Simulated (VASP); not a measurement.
Write the native input for VASP 6.6.1 that does the following.

| Property | Result |
| --- | --- |
| Task | single point |
| Functional | PBE |
| Potentials or basis | VASP PAW PBE potentials, release 64 (Li_sv, K_sv, Cl) |
| Cutoff | 750 eV |
| k mesh | 8 × 8 × 8 |
| Occupations | fermi-dirac, width 0.02 eV |
| Spin | no spin polarisation |
| Dipole correction | no |
| Further INCAR settings | ALGO = Normal; EDIFF = 1e-06; NBANDS = 21 |

The structure of KLiCl2 lies in POSCAR:

```
KLiCl2
1.0
    1.9059611226      1.1004071672      6.8179679529
   -1.9059611226      1.1004071672      6.8179679529
    0.0000000000     -2.2008143344      6.8179679529
Li K Cl
1 1 2
Direct
    1.0000000000      0.0000000000      0.0000000000
    0.5000000000      0.5000000000      0.5000000000
    0.2660051187      0.2660051187      0.2660051187
    0.7339948813      0.7339948813      0.7339948813
```

This cell differs from its parent crystal: biaxial xy strain -4.2%.

One way to write it, as run:

INCAR

```
SYSTEM = KLiCl2
PREC = Accurate
ENCUT = 750
EDIFF = 1E-6
ISMEAR = -1
SIGMA = 0.02
LREAL = .FALSE.
LASPH = .TRUE.
NELM = 120
ALGO = Normal
ISIF = 2
LWAVE = .FALSE.
LCHARG = .FALSE.
GGA = PE
NBANDS = 21
GGA_COMPAT = .FALSE.
```

KPOINTS

```
regular mesh
0
G
  8 8 8
  0 0 0
```

Potentials or basis: VASP PAW PBE potentials, release 64 (Li_sv, K_sv, Cl).

Command:

```bash
$ cat potpaw_PBE.64/Li_sv/POTCAR potpaw_PBE.64/K_sv/POTCAR potpaw_PBE.64/Cl/POTCAR > POTCAR
$ mpirun -np 1 vasp_std > vasp.out
```

Results of the run:

```
Pressure               : 3.2 GPa
Largest force          : 0.045 eV/Å
Band gap on the k mesh : 5.48 eV
```

Caveat: the cell differs from its parent crystal (biaxial xy strain -4.2%); the cell stands under pressure.

Wall time 7.6 min on 1 thread of Intel(R) Xeon(R) Platinum 8488C (Sapphire Rapids), on a shared host, peak memory 0.65 GiB.
